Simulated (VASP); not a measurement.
Runs of VASP 6.6.1 on CsBr. The structure is that of space group Pm-3m (No. 221), or close to it. The cells are those of the table. 

```tsv
task	level	potentials or basis	spin	cell	cutoff (eV)	k mesh for the DOS	occupations for the DOS	gap on the mesh (eV)	pressure (GPa)
single point	PBE	VASP PAW PBE potentials, release 64 (Cs_sv, Br)	off	a = 4.475 Å, 2 atoms	500	-	-	4.04	-0.6
single point	PBE	VASP PAW PBE potentials, release 64 (Cs_sv, Br)	off	a = 4.300 Å, 2 atoms	500	-	-	4.48	(c)
single point	PBE	VASP PAW PBE potentials, release 64 (Cs_sv, Br)	off	a = 4.345 Å, 2 atoms	500	-	-	4.36	0.5
single point	PBE	VASP PAW PBE potentials, release 64 (Cs_sv, Br)	off	a = 4.253 Å, 2 atoms	500	-	-	4.60	1.5
single point	LDA	VASP PAW LDA potentials, release 64 (Cs_sv, Br)	off	a = 4.389 Å, 2 atoms	500	-	-	3.87	-2.3
single point	PBE	VASP PAW PBE potentials, release 64 (Cs_sv, Br)	off	a = 4.483 Å, 2 atoms	500	-	-	4.03	-0.6
single point	PBE	VASP PAW PBE potentials, release 64 (Cs_sv, Br)	off	a = 4.389 Å, 2 atoms	500	-	-	4.24	0.0
single point	PBE	VASP PAW PBE potentials, release 64 (Cs_sv, Br)	off	a = 4.433 Å, 2 atoms	500	-	-	(a)	-0.3
single point	PBE	VASP PAW PBE potentials, release 64 (Cs_sv, Br)	off	a = 4.206 Å, 2 atoms	500	-	-	4.74	(b)
```

Alike in all rows: k mesh 6 × 6 × 6; smearing gaussian 0.02 eV.

Problem. Fill in the values left out.

Solution. (a) 4.14; (b) 2.2; (c) 0.9.

Caveats: spin-orbit coupling is left out, which moves the levels of the heavy elements.

A k mesh can miss the band edges, and the runs leave out spin-orbit coupling on Br, Cs.

Wall times with 2 atoms in the input: PBE single point (8 runs), 7.5 to 41 s each; LDA single point, 10 s. They ran on one MPI rank of various AMD EPYC and Intel Xeon processors. Launch command: `mpirun -np 1 vasp_std > vasp.out`. The times give a sense of scale, and aren't a controlled comparison. The hosts were shared with other jobs, which can slow a run.
